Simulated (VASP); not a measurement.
# Mo60S119 (a cell with a defect) in VASP: further runs, part 2 of 2

VASP 6.6.1.

### 3 Single point, PBE

File INCAR:

```
SYSTEM = Mo60S119
  ALGO = Normal
  EDIFF = 1E-6
  ENCUT = 400
  GGA = PE
  GGA_COMPAT = .FALSE.
  ISIF = 2
  ISMEAR = -1
  LASPH = .TRUE.
  LCHARG = .FALSE.
  LREAL = Auto
  LUSENCCL = .FALSE.
  LWAVE = .FALSE.
  NBANDS = 872
  NELECT = 1552.0
  NELM = 120
  PREC = Accurate
  SIGMA = 0.01
```

File KPOINTS:

```
k-points
0
G
  1 1 1
  0 0 0
```

File POSCAR:

```
Mo60S119
1.0
   15.6116446600      0.0000001422      0.0000000000
   -0.0000001477     16.2240970400      0.0000000000
    0.0000000000      0.0000000000     12.0827026900
Mo S
60 119
Direct
    0.0002472467      0.2224619524      0.2517047773
    0.1004368552      0.0559005056      0.2514829454
    0.0000276540      0.1112553814      0.7502392216
    0.1000657298      0.2779357630      0.7498268863
    0.0004405916      0.5553007030      0.2505091628
    0.1011229547      0.3889995149      0.2509185702
[... 171 lines left out ...]
    0.7997739952      0.7777610565      0.1208070487
    0.9000072709      0.9445430156      0.1213416457
```

Potentials or basis: VASP PAW PBE potentials, release 64 (Mo_sv, S).

On the command line:

```bash
$ cat potpaw_PBE.64/Mo_sv/POTCAR potpaw_PBE.64/S/POTCAR > POTCAR
$ mpirun -np 1 vasp_gam > vasp.out
```

OUTCAR:

```text
SYSTEM = Mo60S119
   EDIFF = 1E-6
   ENCUT = 400
   GGA = PE
   ISIF = 2
   ISMEAR = -1
   LASPH = .TRUE.
   LREAL = Auto
   NELECT = 1552.0
   NELM = 120
   PREC = Accurate

 ion  position               nearest neighbor table
   1  0.000  0.222  0.252-  68 2.39  63 2.39  67 2.39 163 2.39 159 2.39  64 2.39  54 3.12   2 3.12
                            50 3.13   6 3.13  13 3.13  49 3.13
   2  0.100  0.056  0.251-  63 2.39  91 2.39  67 2.39  80 2.39  84 2.39  87 2.40  14 3.12   1 3.12
                            50 3.13   9 3.13  21 3.13  13 3.13
   3  0.000  0.111  0.750- 157 2.39  62 2.39  61 2.39  66 2.39  65 2.39 161 2.39  52 3.12  15 3.12
                             4 3.12  60 3.12  12 3.12  51 3.12
   4  0.100  0.278  0.750-  61 2.39  74 2.39  89 2.39  85 2.39  70 2.39  65 2.39  19 3.12  16 3.12
                             7 3.12   3 3.12  15 3.12  52 3.12
   5  0.000  0.555  0.251-  71 2.39  75 2.39  72 2.39  76 2.39 167 2.39 171 2.39  10 3.12  54 3.12
                             6 3.12  58 3.13  53 3.14  17 3.14
   6  0.101  0.389  0.251-  68 2.39  64 2.39  71 2.39  75 2.40  99 2.40  95 2.42  13 3.11  17 3.11
                             5 3.12   1 3.13  54 3.14  18 3.16
   7  0.000  0.445  0.750- 165 2.39  69 2.39  74 2.39  73 2.39 169 2.39  70 2.39   8 3.12  56 3.12
                            52 3.12   4 3.12  55 3.12  19 3.12
   8  0.100  0.611  0.750-  97 2.39  69 2.39  78 2.39  73 2.39  82 2.39  93 2.39  23 3.12   7 3.12
                            11 3.12  56 3.12  20 3.12  19 3.12
   9  0.000  0.889  0.251-  84 2.39 175 2.39  79 2.39  83 2.39 179 2.39  80 2.39  21 3.13  58 3.13
[... 220 lines left out ...]
 178  0.800  0.778  0.121-  58 2.39  57 2.39  46 2.39
 179  0.900  0.945  0.121-  50 2.39   9 2.39  57 2.39

  LATTYP: Found a simple orthorhombic cell.
 ALAT       =    12.0827026900
 B/A-ratio  =     1.2920656132
 C/A-ratio  =     1.3427539729

  Lattice vectors:

 A1 = (   0.0000000000,   0.0000000000,  12.0827026900)
 A2 = (  15.6116446600,   0.0000001422,   0.0000000000)
 A3 = (  -0.0000001477,  16.2240970400,   0.0000000000)

Analysis of symmetry for initial positions (statically):
=====================================================================
 Subroutine PRICEL returns:
 Original cell was already a primitive cell.

[... 199 lines left out ...]
   IVDW    =     0    specifies the selected vdW correction
   LEPSILON=     F    determine dielectric tensor
   LRPA    =     F    only Hartree local field effects (RPA)
 non-spin polarized calculation
  energy-cutoff  :      400.00
  volume of cell :     3060.37
 maximum number of plane-waves:     27791
 NGX is ok and might be reduce to   108

 number of electron    1552.0000408 magnetization

 Free energy of the ion-electron system (eV)
  ---------------------------------------------------
  ext. energy  EPLUGINS =         0.00000000
  ---------------------------------------------------
  free energy    TOTEN  =     -1312.89898723 eV

  energy without entropy =    -1312.89898723  energy(sigma->0) =    -1312.89898723

 E-fermi :   7.7495     XC(G=0): -11.0697

 val. band max:        7.4115945682   @ k =   0.0000   0.0000   0.0000
 cond. band min:       8.0564423618   @ k =   0.0000   0.0000   0.0000
 fundamental gap:      0.6448477936
 Fermi energy:         7.7495061943

 k-point     1 :       0.0000    0.0000    0.0000
  band No.  band energies     occupation
      1     -53.4244      2.00000
      2     -53.4172      2.00000
      3     -53.4166      2.00000
      4     -53.4131      2.00000
      5     -53.4124      2.00000
      6     -53.4098      2.00000
[... 780 lines left out ...]
    787       9.1865      0.00000
    788       9.2020      0.00000
 [bands above 788 left out]

------------------------ aborting loop because EDIFF is reached ----------------------------------------

  FORCE on cell =-STRESS in cart. coord.  units (eV):
  Direction    XX          YY          ZZ          XY          YZ          ZX
  --------------------------------------------------------------------------------------
  -------------------------------------------------------------------------------------
  Total       96.6039370     97.2026615     55.7248057     -0.0041446      0.0181111     -0.0105860
  in kB       50.5745615     50.8880087     29.1733205     -0.0021698      0.0094816     -0.0055420
  external PRESSURE =      43.5452969 kB  Pullay stress =       0.0000000 kB

 VOLUME and BASIS-vectors are now :
 -----------------------------------------------------------------------------
  energy-cutoff  :      400.00
  volume of cell :     3060.37
      direct lattice vectors                 reciprocal lattice vectors
    15.611644660  0.000000142  0.000000000     0.064054750  0.000000001 -0.000000000
    -0.000000148 16.224097040  0.000000000    -0.000000001  0.061636712  0.000000000
     0.000000000  0.000000000 12.082702690     0.000000000 -0.000000000  0.082762940

 POSITION                                       TOTAL-FORCE (eV/Angst)
 -----------------------------------------------------------------------------------
      0.00386      3.60924      3.04127        -0.001066     -0.000142     -0.000037
      1.56798      0.90694      3.03859        -0.000437      0.000729     -0.000201
      0.00043      1.80502      9.06492        -0.000304     -0.000093      0.000988
      1.56219      4.50926      9.05994         0.000016     -0.000362      0.000422
      0.00688      9.00925      3.02683         0.001400      0.000462     -0.000587
      1.57870      6.31117      3.03177        -0.001117     -0.003121     -0.005215
[... 171 lines left out ...]
     12.48579     12.61847      1.45968        -0.000455     -0.000562      0.013164
     14.05059     15.32436      1.46614        -0.000017     -0.000099      0.012397
 -----------------------------------------------------------------------------------
    total drift:                                0.001831     -0.003931     -0.002400

  FREE ENERGIE OF THE ION-ELECTRON SYSTEM (eV)
  ---------------------------------------------------
  free  energy   TOTEN  =     -1312.8989872299 eV

  energy  without entropy=    -1312.8989872299  energy(sigma->0) =    -1312.89898723
```

OSZICAR:

```text
N       E                     dE             d eps       ncg     rms          rms(c)
DAV:   1     0.194982902584E+05    0.19498E+05   -0.83750E+05  1968   0.148E+03
DAV:   2     0.706322214468E+03   -0.18792E+05   -0.18325E+05  2128   0.459E+02
DAV:   3    -0.127965001045E+04   -0.19860E+04   -0.19121E+04  2160   0.129E+02
[... 11 lines left out ...]
DAV:  15    -0.131289893003E+04   -0.46055E-04   -0.79618E-04  2248   0.343E-02    0.250E-01
DAV:  16    -0.131289898403E+04   -0.54003E-04   -0.32822E-04  2192   0.222E-02    0.130E-01
DAV:  17    -0.131289898447E+04   -0.44178E-06   -0.10948E-04  2296   0.141E-02    0.767E-02
DAV:  18    -0.131289898660E+04   -0.21294E-05   -0.50926E-05  2312   0.821E-03    0.331E-02
DAV:  19    -0.131289898811E+04   -0.15117E-05   -0.11349E-05  2000   0.390E-03    0.112E-02
DAV:  20    -0.131289898723E+04    0.88150E-06   -0.16978E-06  1224   0.179E-03
   1 F= -.13128990E+04 E0= -.13128990E+04  d E =-.311861E-13
```

stdout:

```text
Offloading initialized ...    1 GPUs detected
 POSCAR found type information on POSCAR MoS
 POSCAR found :  2 types and     179 ions
 scaLAPACK will be used selectively (only on CPU)
 LDA part: xc-table for (Slater+PW92), standard interpolation
 POSCAR, INCAR and KPOINTS ok, starting setup
 FFT: planning ... GRIDC
 FFT: planning ... GRID_SOFT
 FFT: planning ... GRID
 WAVECAR not read
 entering main loop
 the old and the new charge density differ
 old charge density:  1554.00000 new 1552.00004
    0.195E+02
```

Wall time 6.8 min (1 × NVIDIA H100 80GB with 1 thread of AMD EPYC 7R13 (Zen 3), shared host); peak memory 2.4 GiB.

What came out:

| Quantity | Value |
| --- | --- |
| Free energy | -1312.8990 eV |
| Largest force | 0.020 eV/Å |

Caveat: the k points lie up to 0.52 Å⁻¹ apart; the cell carries a net charge on a neutralising background, which shifts energy and pressure; the cell is charged against a uniform background, so pressure and absolute levels hang on convention.

### 4 Single point, PBE

File INCAR:

```
SYSTEM = Mo60S119
ALGO = Normal
EDIFF = 1E-6
ENCUT = 400
GGA = PE
GGA_COMPAT = .FALSE.
ISIF = 2
ISMEAR = -1
LASPH = .TRUE.
LCHARG = .FALSE.
LREAL = Auto
LUSENCCL = .FALSE.
LWAVE = .FALSE.
NBANDS = 872
NELECT = 1552.0
NELM = 120
PREC = Accurate
SIGMA = 0.01
```

KPOINTS is that of step 3.

File POSCAR:

```
Mo60S119
1.0
   15.6116446600      0.0000001400      0.0000000000
   -0.0000001500     16.2240970400      0.0000000000
    0.0000000000      0.0000000000     12.0827026900
Mo S
60 119
Direct
    0.0002444214      0.2224011229      0.2481083360
    0.1004256436      0.0558439103      0.2483735881
    0.0000353661      0.1112328278      0.7495464900
    0.1000769008      0.2779117933      0.7499035984
    0.0004442262      0.5552377383      0.2492585057
    0.1011359301      0.3889400218      0.2488581184
[... 171 lines left out ...]
    0.7996852491      0.7771764521      0.1192899473
    0.8999956628      0.9441179901      0.1187598008
```

On the command line:

```bash
$ cat potpaw_PBE.64/Mo_sv/POTCAR potpaw_PBE.64/S/POTCAR > POTCAR
$ mpirun -np 1 vasp_gam > vasp.out
```

Wall time 6.2 min (1 × NVIDIA H100 80GB with 1 thread of AMD EPYC 7R13 (Zen 3), shared host); peak memory 2.4 GiB.

The run converged. Its results:

- Free energy: -1312.8990 eV
- Largest force: 0.019 eV/Å

Levels at points of the mesh, in eV from the Fermi level:
| k point | band 774 | band 775 | band 776 | band 777 | band 778 | band 779 |
| --- | --- | --- | --- | --- | --- | --- |
| (0.00, 0.00, 0.00) | -0.37 | -0.37 | -0.33 | 0.32 | 0.91 | 0.93 |

Caveat: the k points lie up to 0.52 Å⁻¹ apart; the cell carries a net charge on a neutralising background, which shifts energy and pressure; the cell is charged against a uniform background, so pressure and absolute levels hang on convention.

### 5 Single point, PBE

File INCAR:

```
PREC = Accurate ; ENCUT = 400
EDIFF = 1E-6 ; ISMEAR = -1
SIGMA = 0.01 ; LREAL = Auto
LASPH = True ; NELM = 120
ALGO = Normal ; ISIF = 2
LWAVE = False ; LCHARG = False
GGA = PE ; NBANDS = 872
NELECT = 1552.0 ; GGA_COMPAT = False
LUSENCCL = False
```

File KPOINTS:

```
Automatic mesh
0
Gamma
  1 1 1
```

File POSCAR:

```
Mo60S119
1.0
   15.6116446600      0.0000001400      0.0000000000
   -0.0000001500     16.2240970400      0.0000000000
    0.0000000000      0.0000000000     12.0827026900
Mo S
60 119
Direct
    0.0002472535      0.2224619337      0.2517047781
    0.1004368881      0.0559004907      0.2514829735
    0.0000276727      0.1112553750      0.7502391834
    0.1000657570      0.2779357751      0.7498268585
    0.0004405739      0.5553006727      0.2505091847
    0.1011229818      0.3889995215      0.2509185302
[... 171 lines left out ...]
    0.7997739757      0.7777610586      0.1208070775
    0.9000072989      0.9445430360      0.1213416433
```

On the command line:

```bash
$ cat potpaw_PBE.64/Mo_sv/POTCAR potpaw_PBE.64/S/POTCAR > POTCAR
$ mpirun -np 1 vasp_gam > vasp.out
```

It took 5.1 min on 1 × NVIDIA H100 80GB with 1 thread of AMD EPYC 7R13 (Zen 3), shared host; peak memory 2.4 GiB.

The run converged. Its results:

- Free energy: -1312.8990 eV
- Largest force: 0.020 eV/Å

Levels at points of the mesh, in eV from the Fermi level:
```tsv
k point	band 772	band 773	band 774	band 775	band 776	band 777	band 778	band 779	band 780	band 781
(0.00, 0.00, 0.00)	-0.49	-0.49	-0.38	-0.38	-0.34	0.31	0.90	0.91	1.19	1.20
```

Caveat: the k points lie up to 0.52 Å⁻¹ apart; the cell carries a net charge on a neutralising background, which shifts energy and pressure; the cell is charged against a uniform background, so pressure and absolute levels hang on convention.
